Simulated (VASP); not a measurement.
## BN: single point with LDA

The system is BN.

```
B N
1.0
     0.00000    1.76821    1.76821
     1.76821    0.00000    1.76821
     1.76821    1.76821    0.00000
B N
1 1
Direct
  0.00000 0.00000 0.00000
  0.75000 0.75000 0.75000
```

```
Program             : VASP 6.6.1
Task                : single point
Functional          : LDA
Potentials or basis : VASP PAW LDA potentials, release 64 (B, N)
Cutoff              : 600 eV
k mesh              : 12 × 12 × 12
Occupations         : gaussian, width 0.01 eV
Spin                : no spin polarisation
```

```yaml
Pressure: 16.9 GPa
Band_gap_on_the_k_mesh: 4.42 eV (least direct gap 8.99 eV)
```

Levels at points of the mesh, in eV from the valence-band top:
| k point | band 2 | band 3 | band 4 | band 5 | band 6 | band 7 |
| --- | --- | --- | --- | --- | --- | --- |
| (0.00, 0.00, 0.00) | 0.00 | 0.00 | 0.00 | 8.99 | 8.99 | 8.99 |
| (0.50, 0.00, 0.00) | -11.33 | -2.08 | -2.08 | 10.93 | 10.93 | 11.09 |
| (0.50, 0.50, 0.00) | -9.33 | -5.26 | -5.26 | 4.42 | 9.52 | 18.72 |

It took 8.7 s on 1 thread of Intel Xeon 8481C, with other jobs on the host, peak memory 0.12 GiB.

Caveat: the cell stands under pressure. A k mesh can miss the band edges.
